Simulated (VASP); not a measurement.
# HfC in VASP: a series of runs, part 2 of 2

VASP 6.6.1. Earlier steps stand in the parts before.

## (3) Single point, PBE

This run uses another cell than the first one, of 16.36 Å³/atom.

The input, INCAR:

```
SYSTEM = HfC
PREC = Accurate ; ENCUT = 520
EDIFF = 1E-7 ; ISMEAR = 0
SIGMA = 0.05 ; LREAL = .False.
LASPH = .True. ; NELM = 60
ALGO = Normal ; ISIF = 2
LWAVE = .False. ; LCHARG = .False.
GGA = PE ; NBANDS = 14
```

The input, KPOINTS:

```
regular mesh
0
Gamma
  12 12 12
  0 0 0
```

The input, POSCAR:

```
HfC
1.0
    0.0000000000      2.5221072291      2.5221072291
    2.5725493737      0.0000000000      2.5221072291
    2.5725493737      2.5221072291      0.0000000000
Hf C
1 1
Direct
    0.0000000000      0.0000000000      0.0000000000
    0.2500000000      0.2500000000      0.2500000000
```

Potentials or basis: VASP PAW PBE potentials, release 64 (Hf_pv, C).

Launch:

```console
cat potpaw_PBE.64/Hf_pv/POTCAR potpaw_PBE.64/C/POTCAR > POTCAR
mpirun -np 1 vasp_std > vasp.out
```

Wall time 30 s (1 thread of Intel Xeon 6975P-C (Granite Rapids), shared host); peak memory 0.21 GiB.

It converged, with:

- Free energy: -19.7483 eV
- Pressure: -3.4 GPa
- Band gap on the k mesh: 0.31 eV

Stress tensor (GPa, compression positive):
```
-3.92  0.00  0.00
 0.00 -3.16  0.00
 0.00  0.00 -3.16
```

Levels at points of the mesh, in eV from the valence-band top:
```
           k point  band 5  band 6  band 7  band 8  band 9  band 10
(0.00, 0.00, 0.00)   -2.23   -2.17   -2.17    3.13    3.46     3.65
(0.50, 0.00, 0.00)   -2.95   -1.68   -1.55    3.82    4.23     4.31
(0.50, 0.50, 0.00)   -4.00   -0.14   -0.07    0.53    4.28     5.16
(0.00, 0.50, 0.50)   -4.06   -0.03   -0.03    0.40    4.26     5.14
```

Caveat: the cell stands under tension; spin-orbit coupling is left out, which moves the levels of the heavy elements.

## (4) Single point, PBE (atom 2 (C) moved 0.08 Å along z)

The input, INCAR:

```
PREC = Accurate
ENCUT = 520
EDIFF = 1E-7
ISMEAR = 0
SIGMA = 0.05
LREAL = False
LASPH = True
NELM = 80
ALGO = Normal
ISIF = 2
LWAVE = False
LCHARG = False
GGA = PE
NBANDS = 14
```

The input, KPOINTS:

```
Automatic mesh
0
Gamma
  12 12 12
```

The input, POSCAR:

```
HfC
1.0
    0.0000000000      2.5221072291      2.5221072291
    2.5221072291      0.0000000000      2.5221072291
    2.5221072291      2.5221072291      0.0000000000
Hf C
1 1
Direct
    0.0000000000      0.0000000000      0.0000000000
    0.2658597539      0.2658597539      0.2341402461
```

Potentials or basis: VASP PAW PBE potentials, release 64 (Hf_pv, C).

Launch:

```console
cat potpaw_PBE.64/Hf_pv/POTCAR potpaw_PBE.64/C/POTCAR > POTCAR
mpirun -np 1 vasp_std > vasp.out
```

OUTCAR:

```text
PREC = Accurate
   ENCUT = 520
   EDIFF = 1E-7
   ISMEAR = 0
   LREAL = False
   LASPH = True
   NELM = 80
   ISIF = 2
   GGA = PE

 ion  position               nearest neighbor table
   1  0.000  0.000  0.000-   2 2.14   2 2.14   2 2.23   2 2.23
   2  0.266  0.266  0.234-   1 2.14   1 2.14   1 2.23   1 2.23

  LATTYP: Found a face centered cubic cell.
 ALAT       =     5.0442144582

  Lattice vectors:

 A1 = (   0.0000000000,   2.5221072291,   2.5221072291)
 A2 = (   2.5221072291,   0.0000000000,   2.5221072291)
 A3 = (   2.5221072291,   2.5221072291,   0.0000000000)

Analysis of symmetry for initial positions (statically):
=====================================================================
 Subroutine PRICEL returns:
 Original cell was already a primitive cell.

 Routine SETGRP: Setting up the symmetry group for a
 face centered cubic supercell.

 Subroutine GETGRP returns: Found  4 space group operations
 (whereof  4 operations were pure point group operations)
 out of a pool of 48 trial point group operations.

The static configuration has the point symmetry C_2v.

[... 172 lines left out ...]
      4      -6.9696      2.00000
      5       1.3106      2.00000
      6       1.3891      2.00000
      7       1.5247      2.00000
      8       6.8789      0.00000
      9       7.2484      0.00000
     10       7.2536      0.00000
     11      12.2656      0.00000
     12      12.8737      0.00000
     13      13.2621      0.00000
     14      17.7214      0.00000
[... 377 lines left out ...]
      1     -26.2014      2.00000
      2     -26.0572      2.00000
      3     -26.0243      2.00000
      4      -5.7394      2.00000
      5       0.4243      2.00000
      6       1.9514      2.00000
      7       2.0554      2.00000
      8       6.3554      0.00000
      9       7.6050      0.00000
     10       8.7404      0.00000
     11      11.4025      0.00000
     12      11.8058      0.00000
     13      12.7666      0.00000
     14      13.7810      0.00000

 [... further k-points ...]

------------------------ aborting loop because EDIFF is reached ----------------------------------------

  FORCE on cell =-STRESS in cart. coord.  units (eV):
  Direction    XX          YY          ZZ          XY          YZ          ZX
  --------------------------------------------------------------------------------------
  -------------------------------------------------------------------------------------
  Total        0.0731645      0.0731645     -0.0810770     -0.8421495      0.0000000      0.0000000
  in kB        3.6533443      3.6533443     -4.0484406    -42.0512713      0.0000000      0.0000000
  external PRESSURE =       1.0860827 kB  Pullay stress =       0.0000000 kB

 VOLUME and BASIS-vectors are now :
 -----------------------------------------------------------------------------
  energy-cutoff  :      520.00
  volume of cell :       32.09
      direct lattice vectors                 reciprocal lattice vectors
     0.000000000  2.522107229  2.522107229    -0.198246924  0.198246924  0.198246924
     2.522107229  0.000000000  2.522107229     0.198246924 -0.198246924  0.198246924
     2.522107229  2.522107229  0.000000000     0.198246924  0.198246924 -0.198246924

 POSITION                                       TOTAL-FORCE (eV/Angst)
 -----------------------------------------------------------------------------------
      0.00000      0.00000      0.00000        -0.000000     -0.000000      0.976631
      1.26105      1.26105      1.34105         0.000000      0.000000     -0.976631
 -----------------------------------------------------------------------------------
    total drift:                               -0.000000     -0.000000     -0.000022

  FREE ENERGIE OF THE ION-ELECTRON SYSTEM (eV)
  ---------------------------------------------------
  free  energy   TOTEN  =       -19.7176664414 eV

  energy  without entropy=      -19.7176663414  energy(sigma->0) =      -19.71766639
```

stdout:

```text
POSCAR found type information on POSCAR HfC
 POSCAR found :  2 types and       2 ions
 scaLAPACK will be used
 LDA part: xc-table for (Slater+PW92), standard interpolation
 POSCAR, INCAR and KPOINTS ok, starting setup
 FFT: planning ... GRIDC
 FFT: planning ... GRID_SOFT
 FFT: planning ... GRID
 WAVECAR not read
 entering main loop
```

Wall time 52 s (1 thread of Intel Xeon 6975P-C (Granite Rapids), shared host); peak memory 0.26 GiB.

What came out:

```
Free energy            : -19.7177 eV
Pressure               : 0.1 GPa
Largest force          : 0.977 eV/Å
Band gap on the k mesh : 0.25 eV (least direct gap 0.29 eV)
```

Forces on the atoms (eV/Å):
```
Hf   0.000  0.000  0.977
C    0.000  0.000 -0.977
```

Stress tensor (GPa, compression positive):
```
 0.37 -4.21  0.00
-4.21  0.37  0.00
 0.00  0.00 -0.40
```

Caveat: the cell differs from its parent crystal (atom 2 (C) moved 0.08 Å along z); spin-orbit coupling is left out, which moves the levels of the heavy elements.

## (5) Single point, PBE

The input, INCAR:

```
  ALGO = Normal
  EDIFF = 1E-6
  ENCUT = 520
  GGA = PE
  ISIF = 2
  ISMEAR = 0
  LASPH = True
  LCHARG = False
  LREAL = False
  LWAVE = False
  NBANDS = 14
  NELM = 80
  PREC = Accurate
  SIGMA = 0.05
```

The input, KPOINTS:

```
k-points
0
Gamma
  12 12 12
```

The input, POSCAR:

```
HfC
1.0
    0.0000000000      2.5599388375      2.5599388375
    2.5221072291      0.0378316084      2.5221072291
    2.5221072291      2.5221072291      0.0378316084
Hf C
1 1
Direct
    0.0000000000      0.0000000000      0.0000000000
    0.2500000000      0.2500000000      0.2500000000
```

Launch:

```console
cat potpaw_PBE.64/Hf_pv/POTCAR potpaw_PBE.64/C/POTCAR > POTCAR
mpirun -np 1 vasp_std > vasp.out
```

It took 47 s on 1 thread of Intel Xeon 6975P-C (Granite Rapids), shared host; peak memory 0.26 GiB.

Results (log left out):

- Free energy: -19.7473 eV
- Pressure: -0.2 GPa
- Largest force: 0.314 eV/Å
- Band gap on the k mesh: 0.29 eV

Forces in eV/Å, atoms in the order of the input:
```
Hf   0.314  0.000  0.000
C   -0.314  0.000  0.000
```

Stress tensor (GPa, compression positive):
```
-0.32  0.00  0.00
 0.00 -0.21 -3.12
 0.00 -3.12 -0.21
```

Levels at points of the mesh, in eV from the valence-band top:
| k point | band 5 | band 6 | band 7 | band 8 | band 9 | band 10 |
| --- | --- | --- | --- | --- | --- | --- |
| (0.00, 0.00, 0.00) | -2.33 | -2.26 | -2.17 | 3.24 | 3.60 | 3.61 |
| (0.50, 0.00, 0.00) | -3.05 | -1.72 | -1.59 | 3.94 | 4.29 | 4.39 |
| (0.00, 0.50, 0.00) | -2.89 | -1.73 | -1.60 | 3.80 | 4.30 | 4.47 |
| (0.50, 0.50, 0.00) | -4.10 | -0.07 | -0.07 | 0.50 | 4.39 | 5.24 |
| (0.00, 0.50, 0.50) | -4.11 | -0.10 | -0.04 | 0.48 | 4.40 | 5.25 |

Caveat: spin-orbit coupling is left out, which moves the levels of the heavy elements. A k mesh can miss the band edges.

## (6) Single point, PBE, non-collinear spin, zero start, spin-orbit coupling

The input, INCAR:

```
SYSTEM = HfC
ALGO = Normal
EDIFF = 1E-6
ENCUT = 520
GGA = PE
GGA_COMPAT = .FALSE.
ISIF = 2
ISMEAR = 0
LASPH = .TRUE.
LCHARG = .TRUE.
LMAXMIX = 4
LORBIT = 11
LORBMOM = .TRUE.
LREAL = .FALSE.
LSORBIT = .TRUE.
LVHAR = .TRUE.
LWAVE = .FALSE.
MAGMOM = 0 0 0 0 0 0
NBANDS = 26
NELM = 150
PREC = Accurate
SIGMA = 0.05
```

The input, KPOINTS:

```
k-points
0
G
  12 12 12
  0 0 0
```

The input, POSCAR:

```
HfC
1.0
    0.0000000000      2.5221072291      2.5221072291
    2.5221072291      0.0000000000      2.5221072291
    2.5221072291      2.5221072291      0.0000000000
Hf C
1 1
Direct
    0.0000000000      0.0000000000      0.0000000000
    0.2500000000      0.2500000000      0.2500000000
```

Potentials or basis: VASP PAW PBE potentials, release 64 (Hf_pv, C).

Launch:

```console
cat potpaw_PBE.64/Hf_pv/POTCAR potpaw_PBE.64/C/POTCAR > POTCAR
mpirun -np 1 vasp_ncl > vasp.out
```

Wall time 1.8 min (1 thread of Intel Xeon 6975P-C (Granite Rapids), shared host); peak memory 0.33 GiB.

It converged, with:

- Free energy: -20.4340 eV
- Pressure: -0.8 GPa
- Net moment: 0.00 μB per cell
- Valence electrons inside the program's atomic spheres: Hf 8.58; C 2.44

Moments on the atoms (μB; x, y, z):
```
Hf  0.00 0.00 0.00
C   0.00 0.00 0.00
```

## (7) Summary

| level | spin | cell | gap on the mesh (eV) | pressure (GPa) | largest force (eV/Å) |
| --- | --- | --- | --- | --- | --- |
| r2SCAN | off | a = 3.567 Å, angles 60.0°, 2 atoms, atomic positions A | 0.60 | -2.3 | - |
| PBE | off | a = 3.567, b = 3.603, c = 3.603 Å, angles 59.3, 60.3, 60.3°, 2 atoms, atomic positions A | 0.31 | -3.4 | - |
| PBE | off | a = 3.567 Å, angles 60.0°, 2 atoms, atomic positions B | 0.25 | 0.1 | 0.98 |
| PBE | off | a = 3.620, b = 3.567, c = 3.567 Å, angles 59.0, 59.5, 59.5°, 2 atoms, atomic positions A | 0.29 | -0.2 | 0.31 |
| PBE | non-collinear, zero start, SOC | a = 3.567 Å, angles 60.0°, 2 atoms, atomic positions A | - | -0.8 | - |

Alike in all rows: task single point; potentials or basis VASP PAW PBE potentials, release 64 (Hf_pv, C); k mesh 12 × 12 × 12; cutoff (eV) 520; smearing gaussian 0.05 eV.

Caveats: spin-orbit coupling is left out, which moves the levels of the heavy elements (at least some runs); the PAW data sets were made with another functional, which shifts forces and pressure a little (at least some runs); the cell stands under tension (at least some runs).

Total energies depend on the potentials used, so only differences within one code and one set of settings carry meaning.
